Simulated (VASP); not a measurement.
Wanted: the native input for a VASP 6.6.1 run.

| Quantity | Value |
| --- | --- |
| Task | single point |
| Functional | PBE |
| Potentials or basis | VASP PAW PBE potentials, release 64 (Hf_pv, N) |
| Cutoff | 520 eV |
| k mesh | 20 × 20 × 20 |
| Occupations | gaussian, width 0.1 eV |
| Spin | no spin polarisation |
| Dipole correction | no |
| Further INCAR settings | ALGO = Normal; EDIFF = 1e-06; NBANDS = 14 |

The structure of HfN lies in POSCAR:

```
HfN
1.0
    0.0000000000      2.1883595026      2.4071954529
    2.1883595026      0.0000000000      2.4071954529
    2.1883595026      2.1883595026      0.0000000000
Hf N
1 1
Direct
    0.0000000000      0.0000000000      0.0000000000
    0.5000000000      0.5000000000      0.5000000000
```

This cell differs from its parent crystal: ratio of the length along z to the lengths across it x 1.1, volume and fractional coordinates fixed.

The input as run:

INCAR

```
SYSTEM = HfN
ALGO = Normal ; EDIFF = 1E-6
ENCUT = 520 ; GGA = PE
ISIF = 2 ; ISMEAR = 0
LASPH = .True. ; LCHARG = .True.
LELF = .True. ; LREAL = .False.
LVHAR = .True. ; LWAVE = .False.
NBANDS = 14 ; NELM = 100
PREC = Accurate ; SIGMA = 0.1
```

KPOINTS

```
k-points
0
Gamma
  20 20 20
  0 0 0
```

Potentials or basis: VASP PAW PBE potentials, release 64 (Hf_pv, N).

The run is started by

```sh
$ cat potpaw_PBE.64/Hf_pv/POTCAR potpaw_PBE.64/N/POTCAR > POTCAR
$ mpirun -np 1 vasp_std > vasp.out
```

Results of the run:

* Pressure: 8.7 GPa
* Band gap on the k mesh: zero (an odd number of electrons rules out a gap without spin polarisation)

Caveat: the stress differs along the axes, from -19 to 23 GPa; spin-orbit coupling is left out, which moves the levels of the heavy elements; an odd number of electrons without spin polarisation forces a metal; a magnetic or distorted state may lie lower.

It took 85 s on 1 thread of Intel(R) Xeon(R) Platinum 8259CL CPU @ 2.50GHz (Skylake/Cascade Lake), on a shared host, peak memory 0.32 GiB.
